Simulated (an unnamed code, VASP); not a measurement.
**Sr: VASP beside the unnamed code**

```xyz
2
Lattice="4.3100 0.0000 0.0000 -2.1550 3.7326 0.0000 0.0000 0.0000 7.0500" Properties=species:S:1:pos:R:3 pbc="T T T"
Sr    0.0000    2.4884    1.7625
Sr    2.1550    1.2442    5.2875
```

Alike in both runs: task single point; functional PBEsol; k mesh 9 × 9 × 6; occupations gaussian, width 0.05 eV; no spin polarisation.

```csv
,VASP,unnamed code
version,VASP 6.6.1,unnamed code
potentials or method,"VASP PAW PBE potentials, release 64 (Sr_sv)","scalar-relativistic, plane waves, PAW"
plane-wave cutoff (eV),520,420
valence electrons in the cell,20,20
```

```csv
,VASP,unnamed code,unnamed code less VASP
gap on the k mesh at the Fermi level (eV),none,none,-
pressure (GPa),-0.8,-0.8,-0.01
```

VASP's potentials were made for PBE, not for PBEsol. A gap of «none» marks a metal or a gap that the smearing closes. The functional is the same, so the differences come from potentials, cutoffs and numerics.

Time and hardware:

- unnamed code: 11 s of wall time on 1 thread of an Arm Neoverse V1, started by `dft run input.yaml --threads 1 --pin off --max-ram 2560MiB --backend cpu --events-out ev --progress --plain --runs-dir out`.

Each time is that of a single run on a shared host, so it is rough. A time includes anything else that the run computed. The unnamed code was a development build. These times show the scale of the cost.
